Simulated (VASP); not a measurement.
# SnO2 (Amm2) in VASP: notebook, part 2 of 2

VASP 6.6.1. Earlier steps stand in the parts before.

## Step 4: Single point, r2SCAN (atoms displaced along a vibrational mode)

POSCAR reads:

```
SnO2
1.0
    4.7602164759      0.0000000000      0.0000000000
    0.0000000000      4.7602164759      0.0000000000
    0.0000000000      0.0000000000      3.2005650981
Sn O
2 4
Direct
    0.0000373383      0.0000373383      0.0000000000
    0.4993090879      0.4993090879      0.5000000000
    0.3060900281      0.3060900281      0.0000000000
    0.1963346779      0.8081216747      0.5000000000
    0.6943030313      0.6943030313      0.0000000000
    0.8081216747      0.1963346779      0.5000000000
```

INCAR.step1 reads:

```
SYSTEM = SnO2
PREC = Accurate
ENCUT = 660
ISMEAR = 0
SIGMA = 0.05
LREAL = .False.
LASPH = .True.
NELM = 120
NBANDS = 35
GGA = PE
ALGO = Normal
EDIFF = 1E-5
LWAVE = .True.
LCHARG = .False.
GGA_COMPAT = .False.
```

INCAR.step2 reads:

```
SYSTEM = SnO2
PREC = Accurate
ENCUT = 660
EDIFF = 1E-6
ISMEAR = 0
SIGMA = 0.05
LREAL = .False.
LASPH = .True.
NELM = 120
ALGO = Normal
ISIF = 2
LWAVE = .False.
LCHARG = .True.
METAGGA = R2SCAN
LMIXTAU = .True.
LELF = .True.
LVHAR = .True.
NBANDS = 35
ISTART = 1
GGA_COMPAT = .False.
```

KPOINTS reads:

```
regular mesh
0
Gamma
  6 6 8
  0 0 0
```

Potentials or basis: VASP PAW PBE potentials, release 64 (Sn_d, O).

Launch:

```console
$ cat potpaw_PBE.64/Sn_d/POTCAR potpaw_PBE.64/O/POTCAR > POTCAR
$ cp INCAR.step1 INCAR
$ mpirun -np 1 vasp_std > vasp.out
$ cp INCAR.step2 INCAR
$ mpirun -np 1 vasp_std > vasp.out
```

OUTCAR:

```text
SYSTEM = SnO2
   PREC = Accurate
   ENCUT = 660
   EDIFF = 1E-6
   ISMEAR = 0
   LREAL = .False.
   LASPH = .True.
   NELM = 120
   ISIF = 2
   METAGGA = R2SCAN
   ISTART = 1

 ion  position               nearest neighbor table
   1  0.000  0.000  0.000-   5 2.06   3 2.06   4 2.07   6 2.07   4 2.07   6 2.07   2 3.72   2 3.72
                             2 3.73   2 3.73   2 3.73   2 3.73   2 3.73   2 3.73
   2  0.499  0.499  0.500-   4 2.06   6 2.06   3 2.06   3 2.06   5 2.07   5 2.07   1 3.72   1 3.72
                             1 3.73   1 3.73   1 3.73   1 3.73   1 3.73   1 3.73
   3  0.306  0.306  0.000-   1 2.06   2 2.06   2 2.06
   4  0.196  0.808  0.500-   2 2.06   1 2.07   1 2.07
   5  0.694  0.694  0.000-   1 2.06   2 2.07   2 2.07
   6  0.808  0.196  0.500-   2 2.06   1 2.07   1 2.07

  LATTYP: Found a simple tetragonal cell.
 ALAT       =     4.7602164759
 C/A-ratio  =     0.6723570481

  Lattice vectors:

 A1 = (   4.7602164759,   0.0000000000,   0.0000000000)
 A2 = (   0.0000000000,   4.7602164759,   0.0000000000)
 A3 = (   0.0000000000,   0.0000000000,   3.2005650981)

Analysis of symmetry for initial positions (statically):
=====================================================================
 Subroutine PRICEL returns:
 Original cell was already a primitive cell.

 Routine SETGRP: Setting up the symmetry group for a
 simple tetragonal supercell.

 Subroutine GETGRP returns: Found  4 space group operations
 (whereof  4 operations were pure point group operations)
 out of a pool of 16 trial point group operations.

The static configuration has the point symmetry C_2v.

Analysis of symmetry for dynamics (positions and initial velocities):
=====================================================================
 Subroutine PRICEL returns:
 Original cell was already a primitive cell.

 Routine SETGRP: Setting up the symmetry group for a
 simple tetragonal supercell.

 Subroutine GETGRP returns: Found  4 space group operations
[... 133 lines left out ...]
  Fermi-wavevector in a.u.,A,eV,Ry     =   1.465264  2.768948 29.211695  2.146999
  Thomas-Fermi vector in A             =   2.581142
   LORBIT       =      0    0 simple, 1 ext, 2 COOP (PROOUT), +10 PAW based schemes
   METAGGA = R2SCAN    functional components
   LHFCALC =     F    Hartree Fock is set to
   AEXX    =    0.0000 exact exchange contribution
   IVDW    =     0    specifies the selected vdW correction
   LEPSILON=     F    determine dielectric tensor
   LRPA    =     F    only Hartree local field effects (RPA)
 non-spin polarized calculation
 Gauss-broadening in eV      SIGMA  =   0.05
  energy-cutoff  :      660.00
  volume of cell :       72.52
 maximum number of plane-waves:      2828
   NGX = 19   NGY = 19   NGZ = 13

 number of electron      52.0000006 magnetization

 Free energy of the ion-electron system (eV)
  ---------------------------------------------------
  ext. energy  EPLUGINS =         0.00000000
  ---------------------------------------------------
  free energy    TOTEN  =       -84.65336409 eV

  energy without entropy =      -84.65336409  energy(sigma->0) =      -84.65336409

 E-fermi :   5.8674     XC(G=0): -11.9679

 val. band max:        5.5536260701   @ k =   0.0000   0.0000   0.0000
 cond. band min:       7.3496030052   @ k =   0.0000   0.0000   0.0000
 fundamental gap:      1.7959769351
 Fermi energy:         5.8673710798

 k-point     1 :       0.0000    0.0000    0.0000
  band No.  band energies     occupation
      1     -16.1817      2.00000
      2     -15.2689      2.00000
      3     -14.9688      2.00000
      4     -14.9685      2.00000
      5     -14.9469      2.00000
      6     -14.9076      2.00000
[... 901 lines left out ...]
     34      18.7275      0.00000
     35      18.8004      0.00000

 [... further k-points ...]

------------------------ aborting loop because EDIFF is reached ----------------------------------------

  FORCE on cell =-STRESS in cart. coord.  units (eV):
  Direction    XX          YY          ZZ          XY          YZ          ZX
  --------------------------------------------------------------------------------------
  -------------------------------------------------------------------------------------
  Total        0.3036584      0.3036584      0.5537155      0.0011682      0.0000000      0.0000000
  in kB        6.7083506      6.7083506     12.2325564      0.0258072      0.0000000      0.0000000
  external PRESSURE =       8.5497525 kB  Pullay stress =       0.0000000 kB

 VOLUME and BASIS-vectors are now :
 -----------------------------------------------------------------------------
  energy-cutoff  :      660.00
  volume of cell :       72.52
      direct lattice vectors                 reciprocal lattice vectors
     4.760216476  0.000000000  0.000000000     0.210074480  0.000000000  0.000000000
     0.000000000  4.760216476  0.000000000     0.000000000  0.210074480  0.000000000
     0.000000000  0.000000000  3.200565098     0.000000000  0.000000000  0.312444824

 POSITION                                       TOTAL-FORCE (eV/Angst)
 -----------------------------------------------------------------------------------
      0.00018      0.00018      0.00000        -0.004834     -0.004834      0.000000
      2.37682      2.37682      1.60028         0.086317      0.086317      0.000000
      1.45705      1.45705      0.00000        -0.022431     -0.022431      0.000000
      0.93460      3.84683      1.60028        -0.018018     -0.054973      0.000000
      3.30503      3.30503      0.00000         0.013939      0.013939      0.000000
      3.84683      0.93460      1.60028        -0.054973     -0.018018      0.000000
 -----------------------------------------------------------------------------------
    total drift:                                0.001385      0.001385     -0.000001

  FREE ENERGIE OF THE ION-ELECTRON SYSTEM (eV)
  ---------------------------------------------------
  free  energy   TOTEN  =       -84.6533640882 eV

  energy  without entropy=      -84.6533640882  energy(sigma->0) =      -84.65336409
```

OSZICAR.step1:

```text
N       E                     dE             d eps       ncg     rms          rms(c)
DAV:   1     0.702159774938E+03    0.70216E+03   -0.29482E+04  5032   0.269E+03
DAV:   2     0.721187691296E+02   -0.63004E+03   -0.59312E+03  4886   0.675E+02
DAV:   3    -0.371267297053E+02   -0.10925E+03   -0.10671E+03  4899   0.226E+02
DAV:   4    -0.433018662109E+02   -0.61751E+01   -0.61256E+01  5714   0.564E+01
DAV:   5    -0.434540555314E+02   -0.15219E+00   -0.15192E+00  5590   0.948E+00    0.160E+01
DAV:   6    -0.371659243769E+02    0.62881E+01   -0.17515E+01  7227   0.640E+01    0.621E+00
DAV:   7    -0.372758209438E+02   -0.10990E+00   -0.20252E+00  5284   0.793E+00    0.322E+00
DAV:   8    -0.372523702135E+02    0.23451E-01   -0.16986E-01  6648   0.416E+00    0.741E-01
DAV:   9    -0.372452622189E+02    0.71080E-02   -0.34325E-02  7477   0.296E+00    0.131E-01
DAV:  10    -0.372459581951E+02   -0.69598E-03   -0.38436E-03  5600   0.473E-01    0.556E-02
DAV:  11    -0.372460751501E+02   -0.11696E-03   -0.18855E-04  5951   0.996E-02    0.147E-02
DAV:  12    -0.372460748392E+02    0.31092E-06   -0.75243E-06  3674   0.226E-02
   1 F= -.37246075E+02 E0= -.37246075E+02  d E =-.297288E-15
```

It took 10 min on 1 thread of Oxide Virtual Turin-like, shared host; peak memory 0.3 GiB.

What came out:

| Quantity | Value |
| --- | --- |
| Free energy | -84.6534 eV |
| Pressure | 0.9 GPa |
| Largest force | 0.122 eV/Å |
| Band gap on the k mesh | 1.80 eV |

Forces in eV/Å, atoms in the order of the input:
```
Sn  -0.005 -0.005  0.000
Sn   0.086  0.086  0.000
O   -0.022 -0.022  0.000
O   -0.018 -0.055  0.000
O    0.014  0.014  0.000
O   -0.055 -0.018  0.000
```

Stress tensor (GPa, compression positive):
```
0.67 0.00 0.00
0.00 0.67 0.00
0.00 0.00 1.22
```

Levels at points of the mesh, in eV from the valence-band top:
```
           k point  band 24  band 25  band 26  band 27  band 28  band 29
(0.00, 0.00, 0.00)    -0.78    -0.78     0.00     1.80     6.81     7.05
(0.50, 0.00, 0.00)    -1.16    -0.63    -0.62     5.00     5.01     7.81
(0.50, 0.50, 0.00)    -1.30    -0.92    -0.92     5.44     5.45     8.22
(0.00, 0.00, 0.50)    -1.67    -1.27    -1.27     6.87     6.87    10.53
(0.50, 0.00, 0.50)    -1.11    -0.69    -0.69     7.15     7.15     8.85
(0.50, 0.50, 0.50)    -0.96    -0.85    -0.85     5.52     5.52     9.65
```

Caveat: the cell differs from its parent crystal (atoms displaced along a vibrational mode); the PAW data sets were made with another functional, which shifts forces and pressure a little; spin-orbit coupling is left out, which moves the levels of the heavy elements.

## Step 5: The runs side by side

```tsv
cell	gap on the mesh (eV)	pressure (GPa)	largest force (eV/Å)
as given, atomic positions A	1.79	0.8	0.84
as given, atomic positions B	1.79	0.8	0.37
as given, atomic positions C	1.80	0.9	0.12
```

Alike in all rows: task single point; level r2SCAN; potentials or basis VASP PAW PBE potentials, release 64 (Sn_d, O); no spin polarisation; k mesh 6 × 6 × 8; cutoff (eV) 660; smearing gaussian 0.05 eV.

Caveats: the PAW data sets were made with another functional, which shifts forces and pressure a little; spin-orbit coupling is left out, which moves the levels of the heavy elements.

Absolute energies hang on the potentials; compare differences alone.
